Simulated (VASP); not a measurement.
Wanted: the native input for a VASP 6.6.1 run.

```yaml
Task: single point
Functional: PBE
Potentials_or_basis: VASP PAW PBE potentials, release 64 (Au)
Cutoff: 400 eV
k_mesh: 20 × 20 × 20
Occupations: gaussian, width 0.1 eV
Spin: no spin polarisation
Dipole_correction: no
k_mesh_for_the_DOS: 30 × 30 × 30
Occupations_for_the_DOS: tetrahedron
Further_INCAR_settings: ALGO = Normal; EDIFF = 1e-06; NBANDS = 12
```

Au:

```
CELL_PARAMETERS angstrom
2.74841 0.00000 0.00000
0.00000 2.74841 0.00000
0.00000 0.00000 2.74841
ATOMIC_POSITIONS crystal
Au 0.50000 0.50000 0.50000
```

This isn't the form of Au at room conditions, which is fcc.

These files were run (other wordings do the same):

POSCAR

```
Au
1.0
    2.7484102408      0.0000000000      0.0000000000
    0.0000000000      2.7484102408      0.0000000000
    0.0000000000      0.0000000000      2.7484102408
Au
1
Direct
    0.5000000000      0.5000000000      0.5000000000
```

INCAR.step1

```
  PREC = Accurate
  ENCUT = 400
  EDIFF = 1E-6
  ISMEAR = 0
  SIGMA = 0.1
  LREAL = F
  LASPH = T
  NELM = 120
  ALGO = Normal
  ISIF = 2
  LWAVE = F
  LCHARG = T
  LMAXMIX = 4
  GGA = PE
  NBANDS = 12
  GGA_COMPAT = F
  NEDOS = 2001
  LORBIT = 11
```

KPOINTS.step1

```
regular mesh
0
Gamma
  20 20 20
```

INCAR.step2

```
  PREC = Accurate
  ENCUT = 400
  EDIFF = 1E-6
  ISMEAR = -5
  SIGMA = 0.1
  LREAL = F
  LASPH = T
  NELM = 120
  ALGO = Normal
  ISIF = 2
  LWAVE = F
  LCHARG = F
  LMAXMIX = 4
  GGA = PE
  LORBIT = 10
  NBANDS = 12
  NEDOS = 2001
  ICHARG = 11
  GGA_COMPAT = F
```

KPOINTS.step2

```
regular mesh
0
Gamma
  30 30 30
```

Potentials or basis: VASP PAW PBE potentials, release 64 (Au).

The run is started by

```console
$ cat potpaw_PBE.64/Au/POTCAR > POTCAR
$ cp INCAR.step1 INCAR
$ cp KPOINTS.step1 KPOINTS
$ mpirun -np 1 vasp_std > vasp.out
$ cp INCAR.step2 INCAR
$ cp KPOINTS.step2 KPOINTS
$ mpirun -np 1 vasp_std > vasp.out
```

Results of the run:

```
Valence electrons inside the program's atomic spheres : Au 9.62
```

Wall time 55 s on 1 thread of Intel Xeon 8481C, with other jobs on the host, peak memory 0.25 GiB.
